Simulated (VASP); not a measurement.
# AlInAs2 (P-4m2) in VASP: G0W0 quasiparticle levels with PBE

Aim: the G0W0 quasiparticle levels of AlInAs2 with PBE.

All numbers are computed with VASP 6.6.1; they aren't measurements. Logs are shortened: lines on timing, memory, paths and dates and some standing lists are left out, and cuts for length are marked.

### 1 The cell of the first run

The structure is tetragonal, space group P-4m2 (No. 115). The conventional cell has a = 4.161 Å, b = 4.161 Å, c = 5.889 Å, α = 90.00°, β = 90.00°, γ = 90.00°. Within 3.3 Å of Al (site symmetry -4m2) lie 4 As at 2.48 Å. As (site symmetry 2mm) has 2 Al at 2.48 Å and 2 In at 2.62 Å within 3.3 Å. Within 3.5 Å of In (site symmetry -4m2) lie 4 As at 2.62 Å.

### 2 G0W0 quasiparticle levels, PBE

Contents of POSCAR:

```
AlInAs2
1.0
    4.1607941820      0.0000000000      0.0000000000
    0.0000000000      4.1607941820      0.0000000000
    0.0000000000      0.0000000000      5.8893366359
Al As In
1 2 1
Direct
    0.0000000000      0.0000000000      0.0000000000
    0.0000000000      0.5000000000      0.2285316919
    0.5000000000      0.0000000000      0.7714683081
    0.5000000000      0.5000000000      0.5000000000
```

Contents of INCAR.step1:

```
  PREC = Accurate
  ENCUT = 500
  EDIFF = 1E-8
  ISMEAR = 0
  SIGMA = 0.01
  LREAL = F
  LASPH = T
  NELM = 100
  ALGO = Normal
  LWAVE = T
  LCHARG = F
  GGA = PE
```

Contents of INCAR.step2:

```
  PREC = Accurate
  ENCUT = 500
  EDIFF = 1E-8
  ISMEAR = 0
  SIGMA = 0.01
  LREAL = F
  LASPH = T
  NELM = 1
  ALGO = Exact
  LWAVE = T
  LCHARG = F
  GGA = PE
  NBANDS = 717
  LOPTICS = T
  ISTART = 1
```

Contents of INCAR.step3:

```
  PREC = Accurate
  ENCUT = 500
  EDIFF = 1E-8
  ISMEAR = 0
  SIGMA = 0.01
  LREAL = F
  LASPH = T
  ALGO = EVGW0
  LWAVE = F
  LCHARG = F
  GGA = PE
  NELMGW = 1
  NBANDS = 717
  ENCUTGW = 200
  NOMEGA = 48
  PRECFOCK = Fast
  ISTART = 1
  NBANDSGW = 21
```

Contents of KPOINTS:

```
Automatic mesh
0
Gamma
  4 4 2
```

Potentials or basis: VASP PAW PBE potentials, release 64 (Al_GW, As_GW, In_d_GW).

The run is started by

```bash
$ cat potpaw_PBE.64/Al_GW/POTCAR potpaw_PBE.64/As_GW/POTCAR potpaw_PBE.64/In_d_GW/POTCAR > POTCAR
$ cp INCAR.step1 INCAR
$ mpirun -np 1 vasp_std > vasp.out
$ cp INCAR.step2 INCAR
$ mpirun -np 1 vasp_std > vasp.out
$ cp INCAR.step3 INCAR
$ mpirun -np 1 vasp_std > vasp.out
```

OUTCAR:

```text
PREC = Accurate
   ENCUT = 500
   EDIFF = 1E-8
   ISMEAR = 0
   LREAL = F
   LASPH = T
   GGA = PE
   NELMGW = 1
   ENCUTGW = 200
   PRECFOCK = Fast
   ISTART = 1

 ion  position               nearest neighbor table
   1  0.000  0.000  0.000-   2 2.48   3 2.48   2 2.48   3 2.48
   2  0.000  0.500  0.229-   1 2.48   1 2.48   4 2.62   4 2.62
   3  0.500  0.000  0.771-   1 2.48   1 2.48   4 2.62   4 2.62
   4  0.500  0.500  0.500-   2 2.62   3 2.62   3 2.62   2 2.62

  LATTYP: Found a simple tetragonal cell.
 ALAT       =     4.1607941820
 C/A-ratio  =     1.4154357025

  Lattice vectors:

 A1 = (   4.1607941820,   0.0000000000,   0.0000000000)
 A2 = (   0.0000000000,   4.1607941820,   0.0000000000)
 A3 = (   0.0000000000,   0.0000000000,   5.8893366359)

Analysis of symmetry for initial positions (statically):
=====================================================================
 Subroutine PRICEL returns:
 Original cell was already a primitive cell.

 Routine SETGRP: Setting up the symmetry group for a
 simple tetragonal supercell.

 Subroutine GETGRP returns: Found  8 space group operations
 (whereof  8 operations were pure point group operations)
 out of a pool of 16 trial point group operations.

The static configuration has the point symmetry D_2d.

Analysis of symmetry for dynamics (positions and initial velocities):
=====================================================================
 Subroutine PRICEL returns:
 Original cell was already a primitive cell.

 Routine SETGRP: Setting up the symmetry group for a
 simple tetragonal supercell.

 Subroutine GETGRP returns: Found  8 space group operations
 (whereof  8 operations were pure point group operations)
 out of a pool of 16 trial point group operations.

The dynamic configuration has the point symmetry D_2d.

 Subroutine INISYM returns: Found  8 space group operations
 (whereof  8 operations are pure point group operations),
 and found     1 'primitive' translations

----------------------------------------------------------------------------------------

                                     Primitive cell

  volume of cell :     101.9574

  direct lattice vectors                    reciprocal lattice vectors
     4.160794182  0.000000000  0.000000000     0.240338733  0.000000000  0.000000000
     0.000000000  4.160794182  0.000000000     0.000000000  0.240338733  0.000000000
     0.000000000  0.000000000  5.889336636     0.000000000  0.000000000  0.169798411

  length of vectors
     4.160794182  4.160794182  5.889336636     0.240338733  0.240338733  0.169798411

  position of ions in fractional coordinates (direct lattice)
     0.000000000  0.000000000  0.000000000
     0.000000000  0.500000000  0.228531692
     0.500000000  0.000000000  0.771468308
     0.500000000  0.500000000  0.500000000

  ion indices of the primitive-cell ions
   primitive index   ion index
                 1           1
                 2           2
                 3           3
                 4           4

----------------------------------------------------------------------------------------

 KPOINTS: Automatic mesh

Automatic generation of k-mesh.
 Grid dimensions read from file:
 generate k-points for:    4    4    2

 Generating k-lattice:

  Cartesian coordinates                     Fractional coordinates (reciprocal lattice)
     0.060084683  0.000000000  0.000000000     0.250000000  0.000000000  0.000000000
     0.000000000  0.060084683  0.000000000     0.000000000  0.250000000  0.000000000
     0.000000000  0.000000000  0.084899205     0.000000000  0.000000000  0.500000000

  Length of vectors
     0.060084683  0.060084683  0.084899205

  Shift w.r.t. Gamma in fractional coordinates (k-lattice)
     0.000000000  0.000000000  0.000000000

 Subroutine IBZKPT returns following result:
 ===========================================

 Found     12 irreducible k-points:

 Following reciprocal coordinates:
            Coordinates               Weight
  0.000000  0.000000  0.000000      1.000000
  0.250000  0.000000  0.000000      4.000000
  0.500000  0.000000  0.000000      2.000000
  0.250000  0.250000  0.000000      4.000000
  0.500000  0.250000  0.000000      4.000000
  0.500000  0.500000  0.000000      1.000000
  0.000000  0.000000  0.500000      1.000000
  0.250000  0.000000  0.500000      4.000000
  0.500000  0.000000  0.500000      2.000000
  0.250000  0.250000  0.500000      4.000000
  0.500000  0.250000  0.500000      4.000000
  0.500000  0.500000  0.500000      1.000000
   k-points           NKPTS =     12   k-points in BZ     NKDIM =     32   number of bands    NBANDS=    717
   number of dos      NEDOS =    301   number of ions     NIONS =      4
   total plane-waves  NPLWV =  43200
   dimension x,y,z NGX =    30 NGY =   30 NGZ =   48
   dimension x,y,z NGXF=    60 NGYF=   60 NGZF=   96
   ions per type =               1   2   1
   NGX,Y,Z   is equivalent  to a cutoff of  11.99, 11.99, 13.55 a.u.
   NGXF,Y,Z  is equivalent  to a cutoff of  23.97, 23.97, 27.10 a.u.
 SYSTEM =  unknown system
   PREC   = accura    normal or accurate (medium, high low for compatibility)
   ISTART =      1    job   : 0-new  1-cont  2-samecut
   ICHARG =      0    charge: 1-file 2-atom 10-const
   ISPIN  =      1    spin polarized calculation?
   LNONCOLLINEAR =      F non collinear calculations
   LSORBIT =      F    spin-orbit coupling
   LASPH  =      T    aspherical Exc in radial PAW
   ENCUT  =  500.0 eV  36.75 Ry    6.06 a.u.   7.59  7.59 10.74*2*pi/ulx,y,z
   NELM   =     60;   NELMIN=  2; NELMDL=  0     # of ELM steps
   EDIFF  = 0.1E-07   stopping-criterion for ELM
   LREAL  =      F    real-space projection
   EDIFFG = 0.1E-06   stopping-criterion for IOM
   NSW    =      0    number of steps for IOM
   IBRION =     -1    ionic relax: 0-MD 1-quasi-New 2-CG
   NFREE  =      0    steps in history (QN), initial steepest desc. (CG)
   ISIF   =      0    stress and relaxation
   ISYM   =      3    0-nonsym 1-usesym 2-fastsym
   POTIM  = 0.5000    time-step for ionic-motion
   TEBEG  =    0.0;   TEEND  =   0.0 temperature during run
   PSTRESS=    0.0 pullay stress
   NELECT =      26.0000    total number of electrons
   NUPDOWN=      -1.0000    fix difference up-down
   EMIN   =  10.00;   EMAX   =-10.00  energy-range for DOS
   EFERMI =   0.00;   METHOD = LEGACY
   ISMEAR =     0;   SIGMA  =   0.01  broadening in eV -4-tet -1-fermi 0-gaus
   EFERMI_NEDOS =   21; number of points for ismear=-14 and -15
   IALGO  =     38    algorithm
   IMIX   =      4    mixing-type and parameters
     AMIX     =   0.40;   BMIX     =  1.00
     AMIX_MAG =   1.60;   BMIX_MAG =  1.00
  volume/ion in A,a.u.               =      25.49       172.01
  Fermi-wavevector in a.u.,A,eV,Ry     =   1.038149  1.961817 14.663723  1.077753
  Thomas-Fermi vector in A             =   2.172620
   LORBIT       =      0    0 simple, 1 ext, 2 COOP (PROOUT), +10 PAW based schemes
   GGA     = PE    functional components
   LHFCALC =     T    Hartree Fock is set to
   PRECFOCK=fast      Normal, Fast or Accurate (Low or Medium for compatibility)
   ENCUT4O =  -1.0   cutoff for four orbital integrals eV
   NKREDX  =     1    reduce k-point grid by
   NKREDY  =     1    reduce k-point grid by
   NKREDZ  =     1    reduce k-point grid by
   AEXX    =    1.0000 exact exchange contribution
   HFSCREEN=    0.0000 screening length (either q_TF or 0.3 A-1)
   HFSCREENC=   0.0000 screening length for correlation (either q_TF or 0.3 A-1)
   ENCUTFOCK=  -1.0 apply spherical cutoff to Coloumb kernel
   IVDW    =     0    specifies the selected vdW correction
   LEPSILON=     F    determine dielectric tensor
   LRPA    =     F    only Hartree local field effects (RPA)
   LRPAFORCE           =     F    calculate RPA forces
   ENCUTGW             = 200.0    cutoff for response function in eV
   ENCUTGWSOFT         = 160.0    soft cutoff for Coulomb kernel in GW response function in eV
   ENCUTLF             =  -1.0    cutoff for local field effects
   NELMGW              =     1    number of iterations in solving QP/BSE equation
   NELMHF              =     1    number of iterations in the inner HF iteration
   NKREDLFX            =     1    NKREDLFY  =   1   NKREDLFZ  =   1
 non-spin polarized calculation
 Gauss-broadening in eV      SIGMA  =   0.01
  energy-cutoff  :      500.00
  volume of cell :      101.96
 maximum number of plane-waves:      2616
  NGX = 18; NGY = 18; NGZ = 28
   NGX = 15   NGY = 15   NGZ = 21
 maximum number of plane-waves:       684

 QP shifts <psi_nk| G(iteration)W_0 |psi_nk>: iteration 1
 for sc-GW calculations column KS-energies equals QP-energies in previous step
 and V_xc(KS)=  KS-energies - (<T + V_ion + V_H > + <T+V_H+V_ion>^1  + <V_x>^1)

 k-point   1 :       0.0000    0.0000    0.0000
  band No.  KS-energies  QP-energies   sigma(KS)   V_xc(KS)     V^pw_x(r,r')   Z            occupation Imag(sigma)

      1     -10.9433     -13.2807     -19.8825     -16.4453     -25.1453       0.6800       2.0000      -0.3218
      2     -10.8075     -13.2431     -20.2045     -16.6659     -25.3921       0.6883       2.0000      -0.3483
      3     -10.8075     -13.2431     -20.2045     -16.6659     -25.3921       0.6883       2.0000      -0.3483
      4     -10.7453     -13.1752     -20.2006     -16.6455     -25.3222       0.6835       2.0000      -0.4023
      5     -10.7213     -13.1751     -20.2743     -16.7085     -25.3798       0.6882       2.0000      -0.4122
      6      -8.4149      -8.8781     -11.7364     -10.9865     -17.7859       0.6177       2.0000       0.7365
[... 13 lines left out ...]
     20      11.4206      11.1813      -7.9548      -7.6322      -2.5204       0.7419       0.0000      -0.3287
     21      12.2667      12.1734      -9.1599      -9.0312      -3.7317       0.7257       0.0000      -0.3645

 k-point   2 :       0.2500    0.0000    0.0000
  band No.  KS-energies  QP-energies   sigma(KS)   V_xc(KS)     V^pw_x(r,r')   Z            occupation Imag(sigma)

      1     -10.9254     -13.2609     -19.8874     -16.4571     -25.1579       0.6808       2.0000      -0.3181
      2     -10.8448     -13.2446     -20.0815     -16.5826     -25.2957       0.6859       2.0000      -0.3402
      3     -10.8058     -13.2450     -20.2079     -16.6687     -25.3952       0.6892       2.0000      -0.3485
      4     -10.7363     -13.1698     -20.2131     -16.6587     -25.3363       0.6846       2.0000      -0.4025
      5     -10.7303     -13.1798     -20.2576     -16.6943     -25.3658       0.6874       2.0000      -0.4102
      6      -8.0157      -8.5083     -11.9444     -11.1651     -17.8074       0.6320       2.0000       0.6975
[... 13 lines left out ...]
     20      10.5256      10.4106      -8.9521      -8.7940      -3.6848       0.7273       0.0000      -0.3151
     21      11.0730      11.0469      -9.5585      -9.5220      -3.8315       0.7145       0.0000      -0.3998

 k-point   3 :       0.5000    0.0000    0.0000
  band No.  KS-energies  QP-energies   sigma(KS)   V_xc(KS)     V^pw_x(r,r')   Z            occupation Imag(sigma)

      1     -10.9232     -13.2423     -19.8475     -16.4371     -25.1406       0.6800       2.0000      -0.3087
      2     -10.8654     -13.2484     -20.0286     -16.5458     -25.2462       0.6842       2.0000      -0.3407
      3     -10.8041     -13.2462     -20.2113     -16.6716     -25.3982       0.6899       2.0000      -0.3491
      4     -10.7394     -13.1824     -20.2404     -16.6801     -25.3515       0.6862       2.0000      -0.4083
      5     -10.7254     -13.1653     -20.2266     -16.6740     -25.3524       0.6868       2.0000      -0.4022
      6      -7.1406      -7.6420     -12.3994     -11.6332     -17.8459       0.6544       2.0000       0.5626
[... 13 lines left out ...]
     20       9.2856       9.1724      -9.5216      -9.3667      -4.5420       0.7303       0.0000      -0.2786
     21       9.4550       9.4088      -9.3505      -9.2867      -4.3466       0.7252       0.0000      -0.2688
[... 179 lines left out ...]
      1     -10.9234     -13.2423     -19.8458     -16.4351     -25.1391       0.6799       2.0000      -0.3070
      2     -10.8846     -13.2392     -19.9590     -16.5114     -25.2190       0.6830       2.0000      -0.3208
      3     -10.7895     -13.2315     -20.2317     -16.6843     -25.3966       0.6884       2.0000      -0.3643
      4     -10.7509     -13.1843     -20.2149     -16.6590     -25.3297       0.6843       2.0000      -0.4061
      5     -10.7183     -13.1698     -20.2490     -16.6910     -25.3710       0.6890       2.0000      -0.4037
      6      -6.7816      -7.2792     -12.6039     -11.8478     -17.9157       0.6580       2.0000       0.5215
[... 13 lines left out ...]
     20      10.4448      10.3715      -9.5092      -9.4071      -4.2214       0.7175       0.0000      -0.3226
     21      11.0548      10.9954     -10.1026     -10.0202      -4.5016       0.7208       0.0000      -0.3875

 k-point  12 :       0.5000    0.5000    0.5000
  band No.  KS-energies  QP-energies   sigma(KS)   V_xc(KS)     V^pw_x(r,r')   Z            occupation Imag(sigma)

      1     -10.9165     -13.2457     -19.8776     -16.4583     -25.1637       0.6812       2.0000      -0.3127
      2     -10.9165     -13.2457     -19.8776     -16.4583     -25.1637       0.6812       2.0000      -0.3127
      3     -10.7616     -13.1973     -20.2339     -16.6821     -25.3716       0.6857       2.0000      -0.3864
      4     -10.7616     -13.1973     -20.2339     -16.6821     -25.3716       0.6857       2.0000      -0.3864
      5     -10.7134     -13.1666     -20.2546     -16.6965     -25.3772       0.6895       2.0000      -0.4039
      6      -6.4321      -6.9225     -12.7891     -12.0467     -17.9833       0.6605       2.0000       0.4805
[... 13 lines left out ...]
     20       9.2874       9.1003      -9.2342      -8.9809      -4.3485       0.7391       0.0000      -0.2582
     21       9.5167       9.2759      -8.3723      -8.0476      -3.6866       0.7414       0.0000      -0.2252
```

Run time: 1.5 h. Hardware: 1 thread of Intel Xeon 8259CL, shared host; peak memory 2.2 GiB.

What came out:

```
Quasiparticle gap                                   : 1.37 eV
Least direct quasiparticle gap                      : 1.37 eV
Band gap of the starting levels on the mesh         : 0.67 eV
Least direct gap of the starting levels on the mesh : 0.67 eV
```

Caveat: the k points lie up to 0.53 Å⁻¹ apart; bands, screening cutoff and mesh are small and nothing is extrapolated, so the quasiparticle values aren't converged; spin-orbit coupling is left out, which moves the levels of the heavy elements.
